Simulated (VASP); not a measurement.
**BiTe: single point with PBEsol**

The system is BiTe.

```
CELL_PARAMETERS angstrom
0.00000 3.23500 3.23500
3.23500 0.00000 3.23500
3.23500 3.23500 0.00000
ATOMIC_POSITIONS crystal
Bi 0.00000 0.00000 0.00000
Te 0.47682 0.52318 0.47682
```

This cell differs from its parent crystal: all Te atoms moved -0.150 Å, as atom 2 along Cartesian [0 1 0].

| Property | Result |
| --- | --- |
| Program | VASP 6.6.1 |
| Task | single point |
| Functional | PBEsol |
| Potentials or basis | VASP PAW PBE potentials, release 64 (Bi_d, Te) |
| Cutoff | 520 eV |
| k mesh | 14 × 14 × 14 |
| Occupations | gaussian, width 0.15 eV |
| Spin | no spin polarisation |
| Dipole correction | no |
| Further INCAR settings | ALGO = Normal; EDIFF = 1e-07; NBANDS = 18 |

| Item | Value |
| --- | --- |
| Pressure | -1.3 GPa |
| Largest force | 0.363 eV/Å |
| Band gap on the k mesh | zero (an odd number of electrons rules out a gap without spin polarisation) |

Forces in eV/Å, atoms in the order of the input:
```
Bi   0.000 -0.363  0.000
Te   0.000  0.363  0.000
```

Stress tensor (GPa, compression positive):
```
-1.52  0.00  0.00
 0.00 -0.98  0.00
 0.00  0.00 -1.52
```

Levels at points of the mesh, in eV from the Fermi level:
```
           k point  band 6  band 7  band 8  band 9  band 10  band 11  band 12  band 13  band 14  band 15
(0.00, 0.00, 0.00)  -13.60   -8.16   -2.64   -2.54    -2.54     2.01     2.01     2.16     4.61     4.68
(0.50, 0.00, 0.00)  -11.74  -11.19   -2.11   -1.96    -1.71    -0.83    -0.64    -0.48     7.08     7.78
(0.50, 0.50, 0.00)  -11.86   -9.98   -5.71   -4.07    -4.02     1.92     3.61     3.75     4.91     8.64
(0.50, 0.00, 0.50)  -11.79  -10.10   -5.66   -4.05    -4.05     2.14     3.56     3.56     4.97     8.67
```

It took 99 s on 1 thread of Intel(R) Xeon(R) 6975P-C (Granite Rapids), on a shared host, peak memory 0.42 GiB.

Caveat: the cell differs from its parent crystal (all Te atoms moved -0.150 Å, as atom 2 along Cartesian [0 1 0]); the PAW data sets were made with another functional, which shifts forces and pressure a little; spin-orbit coupling is left out, which moves the levels of the heavy elements; an odd number of electrons without spin polarisation forces a metal; a magnetic or distorted state may lie lower.
